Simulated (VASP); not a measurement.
Here is a VASP 6.6.1 calculation.

INCAR

```
PREC = Accurate ; ENCUT = 520
EDIFF = 1E-6 ; ISMEAR = 0
SIGMA = 0.02 ; LREAL = F
LASPH = T ; NELM = 120
ALGO = Normal ; ISIF = 2
LWAVE = F ; LCHARG = F
LDIPOL = T ; IDIPOL = 3
DIPOL = 0.5 0.5 0.500 ; GGA = PE
IVDW = 12 ; NBANDS = 19
GGA_COMPAT = F ; NELMDL = -8
```

File KPOINTS:

```
regular mesh
0
Gamma
  9 9 1
```

The input POSCAR:

```
ZrO2
1.0
    3.1355565538      0.0000000000      0.0000000000
   -1.5677782769      2.7154716306      0.0000000000
    0.0000000000      0.0000000000     32.0000000000
Zr O
1 2
Direct
    0.0000000000      0.0000000000      0.5000000000
    0.3333333333      0.6666666667      0.5321637777
    0.6666666667      0.3333333333      0.4678362223
```

Potentials or basis: VASP PAW PBE potentials, release 64 (Zr_sv, O).

Run with:

```console
$ cat potpaw_PBE.64/Zr_sv/POTCAR potpaw_PBE.64/O/POTCAR > POTCAR
$ mpirun -np 1 vasp_std > vasp.out
```

Problem. Estimate the band gap on the k mesh.

Solution. 4.51 eV (least direct gap 4.76 eV).

Problem. What does it give for the largest force?

Solution. 0.035 eV/Å.

Problem. Estimate the dispersion energy per atom.

Solution. -0.131 eV.

Forces in eV/Å, atoms in the order of the input:
```
Zr   0.000  0.000  0.000
O    0.000  0.000  0.035
O    0.000  0.000 -0.035
```

Caveat: the cell differs from its parent crystal (biaxial strain -0.040, then relaxed in part).

Run time: the PBE+D3(BJ) single point behind this (3 atoms in its input) needed 2.4 min of wall time on one MPI rank of Intel Xeon 8481C. The host was shared with other jobs, which can slow a run.
